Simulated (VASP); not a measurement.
# Mg2O5 (P-3m1) in VASP: single point with PBE

Aim: the single point of Mg2O5 with PBE.

Program: VASP 6.6.1. These are calculated values, not measurements. Logs are shortened: lines on timing, memory, paths and dates and some standing lists are left out, and cuts for length are marked.

## Step 1: The cell of the first run

It takes space group P-3m1 (No. 164, trigonal). Conventional cell: a = 3.811 Å, b = 3.811 Å, c = 6.493 Å, α = 90.00°, β = 90.00°, γ = 120.00°. Mg (site symmetry 3m) has 6 O at 2.02 to 2.33 Å within 2.7 Å. O (site symmetry 2/m) has 4 O at 1.91 Å and 2 Mg at 2.02 Å within 2.5 Å. O (site symmetry 3m) has 1 O at 1.54 Å within 2.1 Å.

The cell was generated, and may not be a known phase.

## Step 2: Single point, PBE

Contents of INCAR:

```
SYSTEM = Mg2O5
PREC = Accurate
ENCUT = 600
EDIFF = 1E-6
ISMEAR = 0
SIGMA = 0.2
LREAL = .FALSE.
LASPH = .TRUE.
NELM = 120
ALGO = Normal
ISIF = 2
LWAVE = .FALSE.
LCHARG = .FALSE.
GGA = PE
NBANDS = 26
GGA_COMPAT = .FALSE.
```

Contents of KPOINTS:

```
Automatic mesh
0
G
  4 4 3
  0 0 0
```

Contents of POSCAR:

```
Mg2O5
1.0
    3.8107185485     -0.0000000024      0.0000000000
   -1.9053592722      3.3001790709      0.0000000000
    0.0000000000      0.0000000000      6.4926663402
Mg O
2 5
Direct
    0.3333333333      0.6666666667      0.2382837255
    0.6666666667      0.3333333333      0.7617162745
    0.5000000000      0.0000000000      0.5000000000
    0.0000000000      0.5000000000      0.5000000000
    0.5000000000      0.5000000000      0.5000000000
    0.0000000000      0.0000000000      0.1188142337
    0.0000000000      0.0000000000      0.8811857663
```

Potentials or basis: VASP PAW PBE potentials, release 64 (Mg, O).

Command:

```bash
$ cat potpaw_PBE.64/Mg/POTCAR potpaw_PBE.64/O/POTCAR > POTCAR
$ mpirun -np 1 vasp_std > vasp.out
```

OUTCAR:

```text
SYSTEM = Mg2O5
   PREC = Accurate
   ENCUT = 600
   EDIFF = 1E-6
   ISMEAR = 0
   LREAL = .FALSE.
   LASPH = .TRUE.
   NELM = 120
   ISIF = 2
   GGA = PE

 ion  position               nearest neighbor table
   1  0.333  0.667  0.238-   4 2.02   3 2.02   5 2.02   6 2.33   6 2.33   6 2.33
   2  0.667  0.333  0.762-   4 2.02   3 2.02   5 2.02   7 2.33   7 2.33   7 2.33
   3  0.500  0.000  0.500-   4 1.91   4 1.91   5 1.91   5 1.91   1 2.02   2 2.02
   4  0.000  0.500  0.500-   5 1.91   5 1.91   3 1.91   3 1.91   1 2.02   2 2.02
   5  0.500  0.500  0.500-   4 1.91   4 1.91   3 1.91   3 1.91   1 2.02   2 2.02
   6  0.000  0.000  0.119-   7 1.54   1 2.33   1 2.33   1 2.33
   7  0.000  0.000  0.881-   6 1.54   2 2.33   2 2.33   2 2.33

  LATTYP: Found a hexagonal cell.
 ALAT       =     3.8107185485
 C/A-ratio  =     1.7037905732

  Lattice vectors:

 A1 = (   3.8107185485,  -0.0000000024,   0.0000000000)
 A2 = (  -1.9053592722,   3.3001790709,   0.0000000000)
 A3 = (   0.0000000000,   0.0000000000,   6.4926663402)

Analysis of symmetry for initial positions (statically):
=====================================================================
 Subroutine PRICEL returns:
 Original cell was already a primitive cell.

 Routine SETGRP: Setting up the symmetry group for a
 hexagonal supercell.

 Subroutine GETGRP returns: Found 12 space group operations
 (whereof 12 operations were pure point group operations)
 out of a pool of 24 trial point group operations.

The static configuration has the point symmetry D_3d.

Analysis of symmetry for dynamics (positions and initial velocities):
=====================================================================
 Subroutine PRICEL returns:
 Original cell was already a primitive cell.

 Routine SETGRP: Setting up the symmetry group for a
 hexagonal supercell.

 Subroutine GETGRP returns: Found 12 space group operations
 (whereof 12 operations were pure point group operations)
 out of a pool of 24 trial point group operations.

The dynamic configuration has the point symmetry D_3d.

 Subroutine INISYM returns: Found 12 space group operations
 (whereof 12 operations are pure point group operations),
 and found     1 'primitive' translations

----------------------------------------------------------------------------------------

[... 86 lines left out ...]
   EDIFF  = 0.1E-05   stopping-criterion for ELM
   LREAL  =      F    real-space projection
   EDIFFG = 0.1E-04   stopping-criterion for IOM
   NSW    =      0    number of steps for IOM
   IBRION =     -1    ionic relax: 0-MD 1-quasi-New 2-CG
   NFREE  =      0    steps in history (QN), initial steepest desc. (CG)
   ISIF   =      2    stress and relaxation
   ISYM   =      2    0-nonsym 1-usesym 2-fastsym
   POTIM  = 0.5000    time-step for ionic-motion
   TEBEG  =    0.0;   TEEND  =   0.0 temperature during run
   PSTRESS=    0.0 pullay stress
   NELECT =      34.0000    total number of electrons
   NUPDOWN=      -1.0000    fix difference up-down
   EMIN   =  10.00;   EMAX   =-10.00  energy-range for DOS
   EFERMI =   0.00;   METHOD = LEGACY
   ISMEAR =     0;   SIGMA  =   0.20  broadening in eV -4-tet -1-fermi 0-gaus
   EFERMI_NEDOS =   21; number of points for ismear=-14 and -15
   IALGO  =     38    algorithm
   IMIX   =      4    mixing-type and parameters
     AMIX     =   0.40;   BMIX     =  1.00
     AMIX_MAG =   1.60;   BMIX_MAG =  1.00
  volume/ion in A,a.u.               =      11.66        78.72
  Fermi-wavevector in a.u.,A,eV,Ry     =   1.222490  2.310171 20.333659  1.494482
  Thomas-Fermi vector in A             =   2.357635
   LORBIT       =      0    0 simple, 1 ext, 2 COOP (PROOUT), +10 PAW based schemes
   GGA     = PE    functional components
   LHFCALC =     F    Hartree Fock is set to
   AEXX    =    0.0000 exact exchange contribution
   IVDW    =     0    specifies the selected vdW correction
   LEPSILON=     F    determine dielectric tensor
   LRPA    =     F    only Hartree local field effects (RPA)
 non-spin polarized calculation
 Gauss-broadening in eV      SIGMA  =   0.20
  energy-cutoff  :      600.00
  volume of cell :       81.65
 maximum number of plane-waves:      2744
   NGX = 15   NGY = 15   NGZ = 25

 number of electron      34.0000004 magnetization

 Free energy of the ion-electron system (eV)
  ---------------------------------------------------
  ext. energy  EPLUGINS =         0.00000000
  ---------------------------------------------------
  free energy    TOTEN  =       -32.88564740 eV

  energy without entropy =      -32.81865820  energy(sigma->0) =      -32.85215280

 E-fermi :   3.5182     XC(G=0):  -9.5901

 val. band max:        3.3726456456   @ k =   0.0000   0.0000   0.3333
 cond. band min:       3.5627804679   @ k =   0.2500   0.2500   0.3333
 fundamental gap:      0.1901348223
 Fermi energy:         3.5181760075

 k-point     1 :       0.0000    0.0000    0.0000
  band No.  band energies     occupation
      1     -19.0247      2.00000
      2     -18.5583      2.00000
      3     -13.2936      2.00000
      4     -13.1479      2.00000
      5     -13.1479      2.00000
      6      -6.4922      2.00000
[... 250 lines left out ...]
     25      11.8465      0.00000
     26      13.3350      0.00000

------------------------ aborting loop because EDIFF is reached ----------------------------------------

  FORCE on cell =-STRESS in cart. coord.  units (eV):
  Direction    XX          YY          ZZ          XY          YZ          ZX
  --------------------------------------------------------------------------------------
  -------------------------------------------------------------------------------------
  Total       -0.2336248     -0.2336248      0.2176900      0.0000000     -0.0000000      0.0000000
  in kB       -4.5841834     -4.5841834      4.2715120      0.0000000     -0.0000000      0.0000000
  external PRESSURE =      -1.6322849 kB  Pullay stress =       0.0000000 kB

 VOLUME and BASIS-vectors are now :
 -----------------------------------------------------------------------------
  energy-cutoff  :      600.00
  volume of cell :       81.65
      direct lattice vectors                 reciprocal lattice vectors
     3.810718549 -0.000000002  0.000000000     0.262417701  0.151506930  0.000000000
    -1.905359272  3.300179071  0.000000000     0.000000000  0.303013860  0.000000000
     0.000000000  0.000000000  6.492666340     0.000000000  0.000000000  0.154019928

 POSITION                                       TOTAL-FORCE (eV/Angst)
 -----------------------------------------------------------------------------------
      0.00000      2.20012      1.54710        -0.000000      0.000000     -0.013978
      1.90536      1.10006      4.94557        -0.000000      0.000000      0.013978
      1.90536     -0.00000      3.24633        -0.000000      0.000000      0.000000
     -0.95268      1.65009      3.24633        -0.000000      0.000000      0.000000
      0.95268      1.65009      3.24633        -0.000000      0.000000      0.000000
      0.00000      0.00000      0.77142         0.000000      0.000000      0.123291
      0.00000      0.00000      5.72125        -0.000000     -0.000000     -0.123291
 -----------------------------------------------------------------------------------
    total drift:                               -0.000000      0.000000      0.000000

  FREE ENERGIE OF THE ION-ELECTRON SYSTEM (eV)
  ---------------------------------------------------
  free  energy   TOTEN  =       -32.8856473996 eV

  energy  without entropy=      -32.8186581975  energy(sigma->0) =      -32.85215280
```

stdout:

```text
POSCAR found type information on POSCAR MgO
 POSCAR found :  2 types and       7 ions
 scaLAPACK will be used
 LDA part: xc-table for (Slater+PW92), standard interpolation
 POSCAR, INCAR and KPOINTS ok, starting setup
 FFT: planning ... GRIDC
 FFT: planning ... GRID_SOFT
 FFT: planning ... GRID
 WAVECAR not read
 entering main loop
```

Wall time 27 s (1 thread of Intel Xeon 8481C, shared host); peak memory 0.21 GiB.

What came out:

```yaml
Free_energy: -32.8856 eV
Pressure: -0.2 GPa
Largest_force: 0.123 eV/Å
Band_gap_on_the_k_mesh: zero (bands 17 and 18 overlap by 2.42 eV)
```

Forces on the atoms (eV/Å):
```
Mg   0.000  0.000 -0.014
Mg   0.000  0.000  0.014
O    0.000  0.000  0.000
O    0.000  0.000  0.000
O    0.000  0.000  0.000
O    0.000  0.000  0.123
O    0.000  0.000 -0.123
```

Stress tensor (GPa, compression positive):
```
-0.46  0.00  0.00
 0.00 -0.46  0.00
 0.00  0.00  0.43
```

Caveat: the k points lie up to 0.48 Å⁻¹ apart, too coarse for converged energies and pressures of a metal.

The gap in the log of VASP goes by the Fermi energy; the results here count the filled bands.